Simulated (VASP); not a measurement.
# Hg2AuCl (Cmcm) in VASP: single point with PBE

Aim: the single point of Hg2AuCl with PBE.

Program: VASP 6.6.1. These are calculated values, not measurements. Logs are shortened: lines on timing, memory, paths and dates and some standing lists are left out, and cuts for length are marked.

## Step 1: The cell of the first run

It takes space group Cmcm (No. 63, orthorhombic). Conventional cell: a = 3.859 Å, b = 11.393 Å, c = 8.422 Å, α = 90.00°, β = 90.00°, γ = 90.00°. Hg (site symmetry m) has 2 Au at 2.57 Å and 2 Hg at 2.67 to 3.34 Å and 3 Cl at 3.09 to 3.24 Å within 3.4 Å. Au (site symmetry m2m) has 4 Hg at 2.57 Å and 3 Cl at 2.82 to 3.46 Å within 3.5 Å. Cl (site symmetry m2m) has 3 Au at 2.82 to 3.46 Å and 6 Hg at 3.09 to 3.24 Å within 3.7 Å.

## Step 2: Single point, PBE

Input file INCAR:

```
SYSTEM = Hg2AuCl
PREC = Accurate
ENCUT = 550
EDIFF = 1E-6
ISMEAR = -1
SIGMA = 0.1
LREAL = .False.
LASPH = .True.
NELM = 120
ALGO = Normal
ISIF = 2
LWAVE = .False.
LCHARG = .False.
GGA = PE
NBANDS = 76
GGA_COMPAT = .False.
```

Input file KPOINTS:

```
Automatic mesh
0
Gamma
  5 5 2
  0 0 0
```

Input file POSCAR:

```
Hg2AuCl
1.0
    3.8593690000      0.0000000000      0.0000000000
    1.9296850000     -5.6964100000      0.0000000000
    0.0000000000      0.0000000000     -8.4224500000
Hg Au Cl
4 2 2
Direct
    0.6107700000      0.7784600000      0.9483900000
    0.3892300000      0.2215400000      0.4483900000
    0.3892300000      0.2215400000      0.0516100000
    0.6107700000      0.7784600000      0.5516100000
    0.0865900000      0.8268200000      0.7500000000
    0.9134100000      0.1731800000      0.2500000000
    0.8391000000      0.3218000000      0.7500000000
    0.1609000000      0.6782000000      0.2500000000
```

Potentials or basis: VASP PAW PBE potentials, release 64 (Hg_sv_GW, Au_sv_GW, Cl).

Run with:

```
cat potpaw_PBE.64/Hg_sv_GW/POTCAR potpaw_PBE.64/Au_sv_GW/POTCAR potpaw_PBE.64/Cl/POTCAR > POTCAR
mpirun -np 1 vasp_std > vasp.out
```

OUTCAR:

```text
SYSTEM = Hg2AuCl
   PREC = Accurate
   ENCUT = 550
   EDIFF = 1E-6
   ISMEAR = -1
   LREAL = .False.
   LASPH = .True.
   NELM = 120
   ISIF = 2
   GGA = PE

 ion  position               nearest neighbor table
   1  0.611  0.778  0.948-   5 2.57   5 2.57   3 2.67
   2  0.389  0.222  0.448-   6 2.57   6 2.57   4 2.67
   3  0.389  0.222  0.052-   6 2.57   6 2.57   1 2.67
   4  0.611  0.778  0.552-   5 2.57   5 2.57   2 2.67
   5  0.087  0.827  0.750-   1 2.57   4 2.57   1 2.57   4 2.57   7 2.82
   6  0.913  0.173  0.250-   2 2.57   3 2.57   2 2.57   3 2.57   8 2.82
   7  0.839  0.322  0.750-   5 2.82
   8  0.161  0.678  0.250-   6 2.82

  LATTYP: Found a base centered orthorhombic cell.
 ALAT       =     3.8593690000
 B/A-ratio  =     2.9519903383
 C/A-ratio  =     2.1823386155

  Lattice vectors:

 A1 = (   1.9296840000,   5.6964100000,   0.0000000000)
 A2 = (   1.9296850000,  -5.6964100000,   0.0000000000)
 A3 = (   0.0000000000,   0.0000000000,  -8.4224500000)

Analysis of symmetry for initial positions (statically):
=====================================================================
 Subroutine PRICEL returns:
 Original cell was already a primitive cell.

 Routine SETGRP: Setting up the symmetry group for a
 base centered orthorhombic supercell.

 Subroutine GETGRP returns: Found  8 space group operations
 (whereof  4 operations were pure point group operations)
 out of a pool of  8 trial point group operations.

The static configuration has the point symmetry C_2h.
 The point group associated with its full space group is D_2h.

Analysis of symmetry for dynamics (positions and initial velocities):
=====================================================================
 Subroutine PRICEL returns:
 Original cell was already a primitive cell.

 Routine SETGRP: Setting up the symmetry group for a
 base centered orthorhombic supercell.

 Subroutine GETGRP returns: Found  8 space group operations
 (whereof  4 operations were pure point group operations)
 out of a pool of  8 trial point group operations.

The dynamic configuration has the point symmetry C_2h.
 The point group associated with its full space group is D_2h.

 Subroutine INISYM returns: Found  8 space group operations
 (whereof  4 operations are pure point group operations),
 and found     1 'primitive' translations

----------------------------------------------------------------------------------------

                                     Primitive cell

  volume of cell :     185.1638

  direct lattice vectors                    reciprocal lattice vectors
     3.859369000  0.000000000  0.000000000     0.259109715  0.087774604  0.000000000
     1.929685000 -5.696410000  0.000000000     0.000000000 -0.175549162  0.000000000
     0.000000000  0.000000000 -8.422450000     0.000000000  0.000000000 -0.118730298

  length of vectors
     3.859369000  6.014380358  8.422450000     0.273573071  0.175549162  0.118730298

  position of ions in fractional coordinates (direct lattice)
     0.610770000  0.778460000  0.948390000
     0.389230000  0.221540000  0.448390000
     0.389230000  0.221540000  0.051610000
     0.610770000  0.778460000  0.551610000
     0.086590000  0.826820000  0.750000000
     0.913410000  0.173180000  0.250000000
     0.839100000  0.321800000  0.750000000
     0.160900000  0.678200000  0.250000000

  ion indices of the primitive-cell ions
   primitive index   ion index
                 1           1
                 2           2
                 3           3
                 4           4
                 5           5
                 6           6
                 7           7
                 8           8

----------------------------------------------------------------------------------------

 KPOINTS: Automatic mesh

Automatic generation of k-mesh.
 Grid dimensions read from file:
 generate k-points for:    5    5    2

 Generating k-lattice:

  Cartesian coordinates                     Fractional coordinates (reciprocal lattice)
     0.051821943  0.017554921  0.000000000     0.200000000 -0.000000000  0.000000000
     0.000000000 -0.035109832  0.000000000     0.000000000  0.200000000  0.000000000
     0.000000000  0.000000000 -0.059365149     0.000000000  0.000000000  0.500000000

  Length of vectors
     0.054714614  0.035109832  0.059365149

  Shift w.r.t. Gamma in fractional coordinates (k-lattice)
     0.000000000  0.000000000  0.000000000

 Subroutine IBZKPT returns following result:
 ===========================================

 Found     18 irreducible k-points:

 Following reciprocal coordinates:
            Coordinates               Weight
  0.000000  0.000000  0.000000      1.000000
  0.200000 -0.000000  0.000000      4.000000
  0.400000 -0.000000  0.000000      4.000000
  0.000000  0.200000  0.000000      2.000000
  0.400000  0.200000  0.000000      2.000000
 -0.400000  0.200000  0.000000      4.000000
[... 10 lines left out ...]
  0.000000  0.400000  0.500000      2.000000
 -0.200000  0.400000  0.500000      2.000000
   k-points           NKPTS =     18   k-points in BZ     NKDIM =     18   number of bands    NBANDS=     76
   number of dos      NEDOS =    301   number of ions     NIONS =      8
   total plane-waves  NPLWV =  92160
   dimension x,y,z NGX =    30 NGY =   48 NGZ =   64
   dimension x,y,z NGXF=    60 NGYF=   96 NGZF=  128
   ions per type =               4   2   2
   NGX,Y,Z   is equivalent  to a cutoff of  12.92, 13.27, 12.63 a.u.
   NGXF,Y,Z  is equivalent  to a cutoff of  25.85, 26.54, 25.27 a.u.
 SYSTEM =  Hg2AuCl
   PREC   = accura    normal or accurate (medium, high low for compatibility)
   ISTART =      0    job   : 0-new  1-cont  2-samecut
   ICHARG =      2    charge: 1-file 2-atom 10-const
   ISPIN  =      1    spin polarized calculation?
   LNONCOLLINEAR =      F non collinear calculations
   LSORBIT =      F    spin-orbit coupling
   LASPH  =      T    aspherical Exc in radial PAW
   ENCUT  =  550.0 eV  40.42 Ry    6.36 a.u.   7.38 11.50 16.11*2*pi/ulx,y,z
   NELM   =    120;   NELMIN=  2; NELMDL= -5     # of ELM steps
   EDIFF  = 0.1E-05   stopping-criterion for ELM
   LREAL  =      F    real-space projection
   EDIFFG = 0.1E-04   stopping-criterion for IOM
   NSW    =      0    number of steps for IOM
   IBRION =     -1    ionic relax: 0-MD 1-quasi-New 2-CG
   NFREE  =      0    steps in history (QN), initial steepest desc. (CG)
   ISIF   =      2    stress and relaxation
   ISYM   =      2    0-nonsym 1-usesym 2-fastsym
   POTIM  = 0.5000    time-step for ionic-motion
   TEBEG  =    0.0;   TEEND  =   0.0 temperature during run
   PSTRESS=    0.0 pullay stress
   NELECT =     132.0000    total number of electrons
   NUPDOWN=      -1.0000    fix difference up-down
   EMIN   =  10.00;   EMAX   =-10.00  energy-range for DOS
   EFERMI =   0.00;   METHOD = LEGACY
   ISMEAR =    -1;   SIGMA  =   0.10  broadening in eV -4-tet -1-fermi 0-gaus
   EFERMI_NEDOS =   21; number of points for ismear=-14 and -15
   IALGO  =     38    algorithm
   IMIX   =      4    mixing-type and parameters
     AMIX     =   0.40;   BMIX     =  1.00
     AMIX_MAG =   1.60;   BMIX_MAG =  1.00
  volume/ion in A,a.u.               =      23.15       156.19
  Fermi-wavevector in a.u.,A,eV,Ry     =   1.462449  2.763628 29.099568  2.138758
  Thomas-Fermi vector in A             =   2.578661
   LORBIT       =      0    0 simple, 1 ext, 2 COOP (PROOUT), +10 PAW based schemes
   GGA     = PE    functional components
   LHFCALC =     F    Hartree Fock is set to
   AEXX    =    0.0000 exact exchange contribution
   IVDW    =     0    specifies the selected vdW correction
   LEPSILON=     F    determine dielectric tensor
   LRPA    =     F    only Hartree local field effects (RPA)
 non-spin polarized calculation
  energy-cutoff  :      550.00
  volume of cell :      185.16
 maximum number of plane-waves:      5472
 NGX is ok and might be reduce to    30

 number of electron     131.9999995 magnetization

 Free energy of the ion-electron system (eV)
  ---------------------------------------------------
  ext. energy  EPLUGINS =         0.00000000
  ---------------------------------------------------
  free energy    TOTEN  =        -7.86222211 eV

  energy without entropy =       -7.77476900  energy(sigma->0) =       -7.81849555

 E-fermi :   4.9054     XC(G=0): -10.6335

 val. band max:        4.8811779352   @ k =  -0.2000   0.2000   0.0000
 cond. band min:       4.9217412494   @ k =   0.2000  -0.0000   0.0000
 fundamental gap:      0.0405633142
 Fermi energy:         4.9054285609

 k-point     1 :       0.0000    0.0000    0.0000
  band No.  band energies     occupation
      1    -109.9936      2.00000
      2    -109.9935      2.00000
      3    -109.9893      2.00000
      4    -109.9892      2.00000
      5    -100.3644      2.00000
      6    -100.3644      2.00000
[... 68 lines left out ...]
     75      12.2189      0.00000
     76      13.3242      0.00000

 k-point     2 :       0.2000   -0.0000    0.0000
  band No.  band energies     occupation
      1    -109.9936      2.00000
      2    -109.9935      2.00000
      3    -109.9893      2.00000
      4    -109.9892      2.00000
      5    -100.3644      2.00000
      6    -100.3644      2.00000
[... 68 lines left out ...]
     75      11.6123      0.00000
     76      12.7671      0.00000

 k-point     3 :       0.4000   -0.0000    0.0000
  band No.  band energies     occupation
      1    -109.9936      2.00000
      2    -109.9935      2.00000
      3    -109.9893      2.00000
      4    -109.9892      2.00000
      5    -100.3644      2.00000
      6    -100.3644      2.00000
[... 1174 lines left out ...]
     75      12.6212      0.00000
     76      12.7285      0.00000

 k-point    18 :      -0.2000    0.4000    0.5000
  band No.  band energies     occupation
      1    -109.9935      2.00000
      2    -109.9935      2.00000
      3    -109.9892      2.00000
      4    -109.9892      2.00000
      5    -100.3644      2.00000
      6    -100.3644      2.00000
[... 68 lines left out ...]
     75      12.2437      0.00000
     76      12.4045      0.00000

------------------------ aborting loop because EDIFF is reached ----------------------------------------

  FORCE on cell =-STRESS in cart. coord.  units (eV):
  Direction    XX          YY          ZZ          XY          YZ          ZX
  --------------------------------------------------------------------------------------
  -------------------------------------------------------------------------------------
  Total       18.3271921     11.7962141     15.0787522     -0.0000010      0.0000000      0.0000000
  in kB      158.5807721    102.0697953    130.4728051     -0.0000090      0.0000000      0.0000000
  external PRESSURE =     130.3744575 kB  Pullay stress =       0.0000000 kB

 VOLUME and BASIS-vectors are now :
 -----------------------------------------------------------------------------
  energy-cutoff  :      550.00
  volume of cell :      185.16
      direct lattice vectors                 reciprocal lattice vectors
     3.859369000  0.000000000  0.000000000     0.259109715  0.087774604  0.000000000
     1.929685000 -5.696410000  0.000000000     0.000000000 -0.175549162  0.000000000
     0.000000000  0.000000000 -8.422450000     0.000000000  0.000000000 -0.118730298

 POSITION                                       TOTAL-FORCE (eV/Angst)
 -----------------------------------------------------------------------------------
      3.85937     -4.43443     -7.98777        -0.000000      1.324990     -1.662202
      1.92968     -1.26198     -3.77654         0.000000     -1.324990     -1.662202
      1.92968     -1.26198     -0.43468         0.000000     -1.324990      1.662202
      3.85937     -4.43443     -4.64591        -0.000000      1.324990      1.662202
      1.92968     -4.70991     -6.31684         0.000000     -0.425358      0.000000
      3.85937     -0.98650     -2.10561        -0.000000      0.425358      0.000000
      3.85937     -1.83310     -6.31684        -0.000000      0.155991      0.000000
      1.92968     -3.86331     -2.10561         0.000000     -0.155991      0.000000
 -----------------------------------------------------------------------------------
    total drift:                               -0.000000     -0.000000      0.000000

  FREE ENERGIE OF THE ION-ELECTRON SYSTEM (eV)
  ---------------------------------------------------
  free  energy   TOTEN  =        -7.8622221066 eV

  energy  without entropy=       -7.7747690026  energy(sigma->0) =       -7.81849555
```

Run time: 10 min. Hardware: 1 thread of Intel Xeon Platinum 8259CL at 2.50GHz (Skylake/Cascade Lake), shared host; peak memory 0.45 GiB.

Results:

- Free energy: -7.8622 eV
- Pressure: 13.0 GPa
- Largest force: 2.126 eV/Å
- Band gap on the k mesh: 0.04 eV (least direct gap 0.54 eV)

Forces in eV/Å, atoms in the order of the input:
```
Hg   0.000  1.325 -1.662
Hg   0.000 -1.325 -1.662
Hg   0.000 -1.325  1.662
Hg   0.000  1.325  1.662
Au   0.000 -0.425  0.000
Au   0.000  0.425  0.000
Cl   0.000  0.156  0.000
Cl   0.000 -0.156  0.000
```

Levels at points of the mesh, in eV from the valence-band top:
| k point | band 63 | band 64 | band 65 | band 66 | band 67 | band 68 | band 69 | band 70 |
| --- | --- | --- | --- | --- | --- | --- | --- | --- |
| (0.00, 0.00, 0.00) | -2.08 | -2.04 | -1.84 | -0.73 | 1.53 | 2.22 | 2.32 | 2.86 |
| (0.00, 0.00, 0.50) | -1.91 | -1.91 | -1.53 | -1.53 | 2.25 | 2.25 | 3.09 | 3.09 |

Caveat: the stress differs along the axes, from 10 to 16 GPa; the smearing spreads over this small gap; spin-orbit coupling is left out, which moves the levels of the heavy elements; forces of over 1 eV/Å act on the atoms, so gaps and moduli don't describe the material at rest.
